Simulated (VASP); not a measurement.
# SiSeS in VASP: a series of runs

SiSeS is run at these levels: PBEsol, PBE, LDA; tasks: single point.

Program: VASP 6.6.1. These are calculated values, not measurements. Logs are shortened: lines on timing, memory, paths and dates and some standing lists are left out, and cuts for length are marked.

## 1. The cell of the first run

The cell holds a slab with vacuum, 3 atoms: a = 3.299 Å, b = 3.299 Å, c = 29.572 Å, α = 90.00°, β = 90.00°, γ = 120.00°.

## 2. Single point, PBEsol

INCAR

```
PREC = Accurate ; ENCUT = 520
EDIFF = 1E-6 ; ISMEAR = -1
SIGMA = 0.02 ; LREAL = F
LASPH = T ; NELM = 80
ALGO = Normal ; ISIF = 2
LWAVE = F ; LCHARG = F
LDIPOL = T ; IDIPOL = 3
DIPOL = 0.5 0.5 0.304 ; GGA = PS
NBANDS = 15
```

KPOINTS

```
Automatic mesh
0
Gamma
  12 12 1
```

POSCAR

```
SiSeS
1.0
    3.2991939605      0.0000000000      0.0000000000
   -1.6495969802      2.8571857818      0.0000000000
    0.0000000000      0.0000000000     29.5719780424
Si S Se
1 1 1
Direct
    0.3333333333      0.6666666667      0.3064944430
    0.6666666667      0.3333333333      0.3545983541
    0.6666666667      0.3333333333      0.2519337160
```

Potentials or basis: VASP PAW PBE potentials, release 64 (Si, S, Se).

The run is started by

```
cat potpaw_PBE.64/Si/POTCAR potpaw_PBE.64/S/POTCAR potpaw_PBE.64/Se/POTCAR > POTCAR
mpirun -np 1 vasp_std > vasp.out
```

OUTCAR:

```text
PREC = Accurate
   ENCUT = 520
   EDIFF = 1E-6
   ISMEAR = -1
   LREAL = F
   LASPH = T
   NELM = 80
   ISIF = 2
   GGA = PS

 ion  position               nearest neighbor table
   1  0.333  0.667  0.306-   2 2.38   2 2.38   2 2.38   3 2.50   3 2.50   3 2.50
   2  0.667  0.333  0.355-   1 2.38   1 2.38   1 2.38
   3  0.667  0.333  0.252-   1 2.50   1 2.50   1 2.50

  LATTYP: Found a hexagonal cell.
 ALAT       =     3.2991939605
 C/A-ratio  =     8.9633948160

  Lattice vectors:

 A1 = (   3.2991939605,   0.0000000000,   0.0000000000)
 A2 = (  -1.6495969802,   2.8571857818,   0.0000000000)
 A3 = (   0.0000000000,   0.0000000000,  29.5719780424)

Analysis of symmetry for initial positions (statically):
=====================================================================
 Subroutine PRICEL returns:
 Original cell was already a primitive cell.

 Routine SETGRP: Setting up the symmetry group for a
 hexagonal supercell.

 Subroutine GETGRP returns: Found  6 space group operations
 (whereof  6 operations were pure point group operations)
 out of a pool of 24 trial point group operations.

The static configuration has the point symmetry C_3v.

Analysis of symmetry for dynamics (positions and initial velocities):
=====================================================================
 Subroutine PRICEL returns:
 Original cell was already a primitive cell.

 Routine SETGRP: Setting up the symmetry group for a
 hexagonal supercell.

 Subroutine GETGRP returns: Found  6 space group operations
 (whereof  6 operations were pure point group operations)
 out of a pool of 24 trial point group operations.

The dynamic configuration has the point symmetry C_3v.

 Subroutine INISYM returns: Found  6 space group operations
 (whereof  6 operations are pure point group operations),
 and found     1 'primitive' translations

----------------------------------------------------------------------------------------

                                     Primitive cell

  volume of cell :     278.7576

  direct lattice vectors                    reciprocal lattice vectors
     3.299193960  0.000000000  0.000000000     0.303104338  0.174997371  0.000000000
    -1.649596980  2.857185782  0.000000000     0.000000000  0.349994742  0.000000000
     0.000000000  0.000000000 29.571978042     0.000000000  0.000000000  0.033815797

  length of vectors
     3.299193960  3.299193960 29.571978042     0.349994742  0.349994742  0.033815797

  position of ions in fractional coordinates (direct lattice)
     0.333333333  0.666666667  0.306494443
     0.666666667  0.333333333  0.354598354
     0.666666667  0.333333333  0.251933716

  ion indices of the primitive-cell ions
   primitive index   ion index
                 1           1
                 2           2
                 3           3

----------------------------------------------------------------------------------------

 KPOINTS: Automatic mesh

Automatic generation of k-mesh.
 Grid dimensions read from file:
 generate k-points for:   12   12    1

 Generating k-lattice:

  Cartesian coordinates                     Fractional coordinates (reciprocal lattice)
     0.025258695  0.014583114  0.000000000     0.083333333  0.000000000  0.000000000
     0.000000000  0.029166228  0.000000000     0.000000000  0.083333333  0.000000000
     0.000000000  0.000000000  0.033815797     0.000000000  0.000000000  1.000000000

  Length of vectors
     0.029166228  0.029166228  0.033815797

  Shift w.r.t. Gamma in fractional coordinates (k-lattice)
     0.000000000  0.000000000  0.000000000

 Subroutine IBZKPT returns following result:
 ===========================================

 Found     19 irreducible k-points:

 Following reciprocal coordinates:
            Coordinates               Weight
  0.000000  0.000000  0.000000      1.000000
  0.083333  0.000000  0.000000      6.000000
  0.166667  0.000000  0.000000      6.000000
  0.250000  0.000000  0.000000      6.000000
  0.333333  0.000000  0.000000      6.000000
  0.416667  0.000000  0.000000      6.000000
[... 11 lines left out ...]
  0.333333  0.250000  0.000000     12.000000
  0.333333  0.333333  0.000000      2.000000
   k-points           NKPTS =     19   k-points in BZ     NKDIM =     19   number of bands    NBANDS=     15
   number of dos      NEDOS =    301   number of ions     NIONS =      3
   total plane-waves  NPLWV = 175616
   dimension x,y,z NGX =    28 NGY =   28 NGZ =  224
   dimension x,y,z NGXF=    56 NGYF=   56 NGZF=  448
   ions per type =               1   1   1
   NGX,Y,Z   is equivalent  to a cutoff of  14.11, 14.11, 12.59 a.u.
   NGXF,Y,Z  is equivalent  to a cutoff of  28.22, 28.22, 25.19 a.u.
 SYSTEM =  unknown system
   PREC   = accura    normal or accurate (medium, high low for compatibility)
   ISTART =      0    job   : 0-new  1-cont  2-samecut
   ICHARG =      2    charge: 1-file 2-atom 10-const
   ISPIN  =      1    spin polarized calculation?
   LNONCOLLINEAR =      F non collinear calculations
   LSORBIT =      F    spin-orbit coupling
   LASPH  =      T    aspherical Exc in radial PAW
   ENCUT  =  520.0 eV  38.22 Ry    6.18 a.u.   6.13  6.13 54.98*2*pi/ulx,y,z
   NELM   =     80;   NELMIN=  2; NELMDL= -5     # of ELM steps
   EDIFF  = 0.1E-05   stopping-criterion for ELM
   LREAL  =      F    real-space projection
   EDIFFG = 0.1E-04   stopping-criterion for IOM
   NSW    =      0    number of steps for IOM
   IBRION =     -1    ionic relax: 0-MD 1-quasi-New 2-CG
   NFREE  =      0    steps in history (QN), initial steepest desc. (CG)
   ISIF   =      2    stress and relaxation
   ISYM   =      2    0-nonsym 1-usesym 2-fastsym
   POTIM  = 0.5000    time-step for ionic-motion
   TEBEG  =    0.0;   TEEND  =   0.0 temperature during run
   PSTRESS=    0.0 pullay stress
   NELECT =      16.0000    total number of electrons
   NUPDOWN=      -1.0000    fix difference up-down
   EMIN   =  10.00;   EMAX   =-10.00  energy-range for DOS
   EFERMI =   0.00;   METHOD = LEGACY
   ISMEAR =    -1;   SIGMA  =   0.02  broadening in eV -4-tet -1-fermi 0-gaus
   EFERMI_NEDOS =   21; number of points for ismear=-14 and -15
   IALGO  =     38    algorithm
   IMIX   =      4    mixing-type and parameters
     AMIX     =   0.40;   BMIX     =  1.00
     AMIX_MAG =   1.60;   BMIX_MAG =  1.00
  volume/ion in A,a.u.               =      92.92       627.05
  Fermi-wavevector in a.u.,A,eV,Ry     =   0.631499  1.193360  5.425879  0.398791
  Thomas-Fermi vector in A             =   1.694495
   LORBIT       =      0    0 simple, 1 ext, 2 COOP (PROOUT), +10 PAW based schemes
   GGA     = PS    functional components
   LHFCALC =     F    Hartree Fock is set to
   AEXX    =    0.0000 exact exchange contribution
   IVDW    =     0    specifies the selected vdW correction
   LEPSILON=     F    determine dielectric tensor
   LRPA    =     F    only Hartree local field effects (RPA)
 non-spin polarized calculation
  energy-cutoff  :      520.00
  volume of cell :      278.76
 maximum number of plane-waves:      7566
 NGX is ok and might be reduce to    28
   NGX = 13   NGY = 13   NGZ =109

 number of electron      16.0000000 magnetization

 dipolmoment           0.000000      0.000000      0.013380 electrons x Angstroem

 Free energy of the ion-electron system (eV)
  ---------------------------------------------------
  ext. energy  EPLUGINS =         0.00000000
  ---------------------------------------------------
  free energy    TOTEN  =       -14.11300928 eV

  energy without entropy =      -14.11143156  energy(sigma->0) =      -14.11222042

 E-fermi :  -2.9237     XC(G=0):  -2.4461

 val. band max:       -2.9556784549   @ k =   0.4167   0.0000   0.0000
 cond. band min:      -2.8522948358   @ k =   0.4167   0.0833   0.0000
 fundamental gap:      0.1033836191
 Fermi energy:        -2.9237125954

 k-point     1 :       0.0000    0.0000    0.0000
  band No.  band energies     occupation
      1     -18.9634      2.00000
      2     -16.9495      2.00000
      3     -10.3200      2.00000
      4      -5.7463      2.00000
      5      -4.4951      2.00000
      6      -4.4951      2.00000
      7      -2.4705      0.00000
      8      -2.4705      0.00000
      9      -1.4348      0.00000
     10       0.6970      0.00000
     11       0.6970      0.00000
     12       1.2649      0.00000
     13       1.8500      0.00000
     14       2.2219      0.00000
     15       2.4487      0.00000

 k-point     2 :       0.0833    0.0000    0.0000
  band No.  band energies     occupation
      1     -18.8638      2.00000
      2     -16.8638      2.00000
      3     -10.2546      2.00000
      4      -5.6863      2.00000
      5      -5.3031      2.00000
      6      -4.6788      2.00000
      7      -3.2118      2.00000
      8      -2.6299      0.00000
      9      -0.9266      0.00000
     10       0.4744      0.00000
     11       0.9820      0.00000
     12       1.5437      0.00000
     13       2.0735      0.00000
     14       2.3735      0.00000
     15       2.6448      0.00000

 k-point     3 :       0.1667    0.0000    0.0000
  band No.  band energies     occupation
      1     -18.5711      2.00000
      2     -16.6145      2.00000
      3     -10.0991      2.00000
      4      -6.7919      2.00000
      5      -5.5953      2.00000
      6      -5.1090      2.00000
      7      -4.4980      2.00000
      8      -3.0033      1.96327
      9      -0.9910      0.00000
     10       0.4348      0.00000
     11       1.5849      0.00000
     12       1.9657      0.00000
     13       2.4204      0.00000
     14       2.7142      0.00000
     15       2.8796      0.00000

 k-point     4 :       0.2500    0.0000    0.0000
  band No.  band energies     occupation
      1     -18.1072      2.00000
      2     -16.2292      2.00000
      3     -10.0963      2.00000
      4      -8.0480      2.00000
      5      -6.4070      2.00000
      6      -5.5863      2.00000
      7      -4.8369      2.00000
      8      -3.4260      2.00000
      9      -1.6746      0.00000
     10       0.0566      0.00000
     11       1.9755      0.00000
     12       2.0448      0.00000
     13       2.3620      0.00000
     14       3.0946      0.00000
     15       3.4359      0.00000
[... 217 lines left out ...]
 k-point    17 :       0.2500    0.2500    0.0000
  band No.  band energies     occupation
      1     -16.7909      2.00000
      2     -15.2267      2.00000
      3     -11.3580      2.00000
      4      -8.5386      2.00000
      5      -8.1748      2.00000
      6      -7.7458      2.00000
      7      -5.9836      2.00000
      8      -3.9425      2.00000
      9      -1.9600      0.00000
     10      -0.2799      0.00000
     11       2.5337      0.00000
     12       2.6103      0.00000
     13       3.9829      0.00000
     14       4.5682      0.00000
     15       5.0852      0.00000

 k-point    18 :       0.3333    0.2500    0.0000
  band No.  band energies     occupation
      1     -16.4341      2.00000
      2     -14.9884      2.00000
      3     -11.7225      2.00000
      4      -9.0710      2.00000
      5      -8.4316      2.00000
      6      -7.5133      2.00000
      7      -6.4898      2.00000
      8      -3.7202      2.00000
      9      -2.2314      0.00000
     10      -0.6607      0.00000
     11       2.4660      0.00000
     12       3.0025      0.00000
     13       4.7099      0.00000
     14       5.1355      0.00000
     15       6.0553      0.00000

 k-point    19 :       0.3333    0.3333    0.0000
  band No.  band energies     occupation
      1     -16.3003      2.00000
      2     -14.9008      2.00000
      3     -11.7197      2.00000
      4      -9.4741      2.00000
      5      -8.3361      2.00000
      6      -7.4280      2.00000
      7      -6.9351      2.00000
      8      -3.6364      2.00000
      9      -2.1017      0.00000
     10      -1.0617      0.00000
     11       2.6804      0.00000
     12       3.9697      0.00000
     13       4.8459      0.00000
     14       5.2954      0.00000
     15       5.6196      0.00000

------------------------ aborting loop because EDIFF is reached ----------------------------------------

 vacuum level on the upper side and lower side of the slab       (xc-potential included)         0.118        -0.134

  FORCE on cell =-STRESS in cart. coord.  units (eV):
  Direction    XX          YY          ZZ          XY          YZ          ZX
  --------------------------------------------------------------------------------------
  -------------------------------------------------------------------------------------
  Total        0.0352876      0.0352876      0.0414373      0.0000000      0.0000000      0.0000000
  in kB        0.2028178      0.2028178      0.2381634      0.0000000      0.0000000      0.0000000
  external PRESSURE =       0.2145997 kB  Pullay stress =       0.0000000 kB

 VOLUME and BASIS-vectors are now :
 -----------------------------------------------------------------------------
  energy-cutoff  :      520.00
  volume of cell :      278.76
      direct lattice vectors                 reciprocal lattice vectors
     3.299193960  0.000000000  0.000000000     0.303104338  0.174997371  0.000000000
    -1.649596980  2.857185782  0.000000000     0.000000000  0.349994742  0.000000000
     0.000000000  0.000000000 29.571978042     0.000000000  0.000000000  0.033815797

 POSITION                                       TOTAL-FORCE (eV/Angst)
 -----------------------------------------------------------------------------------
     -0.00000      1.90479      9.06365         0.000000     -0.000000      0.034947
      1.64960      0.95240     10.48617         0.000000      0.000000     -0.001611
      1.64960      0.95240      7.45018        -0.000000     -0.000000     -0.033336
 -----------------------------------------------------------------------------------
    total drift:                               -0.000000      0.000000     -0.000054

  FREE ENERGIE OF THE ION-ELECTRON SYSTEM (eV)
  ---------------------------------------------------
  free  energy   TOTEN  =       -14.1130092813 eV

  energy  without entropy=      -14.1114315592  energy(sigma->0) =      -14.11222042

 vacuum level on the upper side and lower side of the slab         2.430         2.173
```

It took 82 s on 1 thread of Intel Xeon 6975P-C (Granite Rapids), shared host; peak memory 0.47 GiB.

Results:

| Quantity | Value |
| --- | --- |
| Free energy | -14.1130 eV |
| Largest force | 0.035 eV/Å |
| Band gap on the k mesh | zero (bands 8 and 9 overlap by 0.74 eV) |

Forces in eV/Å, atoms in the order of the input:
```
Si   0.000  0.000  0.035
S    0.000  0.000 -0.002
Se   0.000  0.000 -0.033
```

Caveat: the PAW data sets were made with another functional, which shifts forces and pressure a little.

## 3. Single point, PBE

This run uses another cell than the first one.

INCAR

```
  PREC = Accurate
  ENCUT = 520
  EDIFF = 1E-6
  ISMEAR = -1
  SIGMA = 0.02
  LREAL = F
  LASPH = T
  NELM = 80
  ALGO = Normal
  ISIF = 2
  LWAVE = F
  LCHARG = F
  LDIPOL = T
  IDIPOL = 3
  DIPOL = 0.5 0.5 0.304
  GGA = PE
  NBANDS = 15
```

KPOINTS is that of step 2.

POSCAR

```
SiSeS
1.0
    3.3346699839      0.0000000000      0.0000000000
   -1.6673349919      2.8879089193      0.0000000000
    0.0000000000      0.0000000000     29.5719780424
Si S Se
1 1 1
Direct
    0.3333333333      0.6666666667      0.3061146310
    0.6666666667      0.3333333333      0.3544136492
    0.6666666667      0.3333333333      0.2524982330
```

Potentials or basis: VASP PAW PBE potentials, release 64 (Si, S, Se).

The run is started by

```
cat potpaw_PBE.64/Si/POTCAR potpaw_PBE.64/S/POTCAR potpaw_PBE.64/Se/POTCAR > POTCAR
mpirun -np 1 vasp_std > vasp.out
```

Run time: 91 s. Hardware: 1 thread of Intel Xeon 6975P-C (Granite Rapids), shared host; peak memory 0.47 GiB.

The run converged. Its results:

```yaml
Free_energy: -12.9859 eV
Largest_force: 0.527 eV/Å
Band_gap_on_the_k_mesh: zero (bands 8 and 9 overlap by 0.49 eV)
```

Forces on the atoms (eV/Å):
```
Si   0.000  0.000  0.339
S    0.000  0.000  0.188
Se   0.000  0.000 -0.527
```

Levels at points of the mesh, in eV from the Fermi level:
```csv
k point,band 4,band 5,band 6,band 7,band 8,band 9,band 10,band 11,band 12,band 13
"(0.00, 0.00, 0.00)",-2.67,-1.67,-1.67,0.24,0.24,1.29,3.48,3.48,4.14,4.69
"(0.50, 0.00, 0.00)",-5.91,-4.95,-3.45,-1.29,-0.97,-0.25,1.36,3.63,5.01,6.68
```

## 4. Single point, LDA

This run uses another cell than the first one.

INCAR

```
PREC = Accurate ; ENCUT = 520
EDIFF = 1E-7 ; ISMEAR = -1
SIGMA = 0.02 ; LREAL = False
LASPH = True ; NELM = 80
ALGO = Normal ; ISIF = 2
LWAVE = False ; LCHARG = False
LDIPOL = True ; IDIPOL = 3
DIPOL = 0.5 0.5 0.304 ; NBANDS = 15
```

KPOINTS is that of step 3.

POSCAR is that of step 3.

Potentials or basis: VASP PAW LDA potentials, release 64 (Si, S, Se).

The run is started by

```
cat potpaw_LDA.64/Si/POTCAR potpaw_LDA.64/S/POTCAR potpaw_LDA.64/Se/POTCAR > POTCAR
mpirun -np 1 vasp_std > vasp.out
```

Run time: 94 s. Hardware: 1 thread of Intel Xeon 6975P-C (Granite Rapids), shared host; peak memory 0.38 GiB.

It converged, with:

| Quantity | Value |
| --- | --- |
| Free energy | -14.8104 eV |
| Largest force | 0.292 eV/Å |
| Band gap on the k mesh | zero (bands 8 and 9 overlap by 0.58 eV) |

Forces on the atoms (eV/Å):
```
Si   0.000  0.000  0.292
S    0.000  0.000 -0.118
Se   0.000  0.000 -0.174
```

Levels at points of the mesh, in eV from the Fermi level:
```
           k point  band 4  band 5  band 6  band 7  band 8  band 9  band 10  band 11  band 12  band 13
(0.00, 0.00, 0.00)   -2.58   -1.57   -1.57    0.32    0.32    1.26     3.50     3.50     4.23     4.82
(0.50, 0.00, 0.00)   -5.85   -4.84   -3.36   -1.20   -0.87   -0.25     1.36     3.61     5.03     6.65
```

## 5. The runs side by side

| level | potentials or basis | cell | gap on the mesh (eV) | largest force (eV/Å) |
| --- | --- | --- | --- | --- |
| PBEsol | VASP PAW PBE potentials, release 64 (Si, S, Se) | a = 3.299, b = 3.299, c = 29.572 Å, angles 90.0, 90.0, 120.0°, 3 atoms, atomic positions A | none | 0.03 |
| PBE | VASP PAW PBE potentials, release 64 (Si, S, Se) | a = 3.335, b = 3.335, c = 29.572 Å, angles 90.0, 90.0, 120.0°, 3 atoms, atomic positions B | none | 0.53 |
| LDA | VASP PAW LDA potentials, release 64 (Si, S, Se) | a = 3.335, b = 3.335, c = 29.572 Å, angles 90.0, 90.0, 120.0°, 3 atoms, atomic positions B | none | 0.29 |

Alike in all rows: task single point; no spin polarisation; k mesh 12 × 12 × 1; cutoff (eV) 520; smearing fermi-dirac 0.02 eV.

Caveats: the PAW data sets were made with another functional, which shifts forces and pressure a little (at least some runs).

Total energies depend on the potentials used, so only differences within one code and one set of settings carry meaning.

The gap in the log of VASP goes by the Fermi energy; the results here count the filled bands.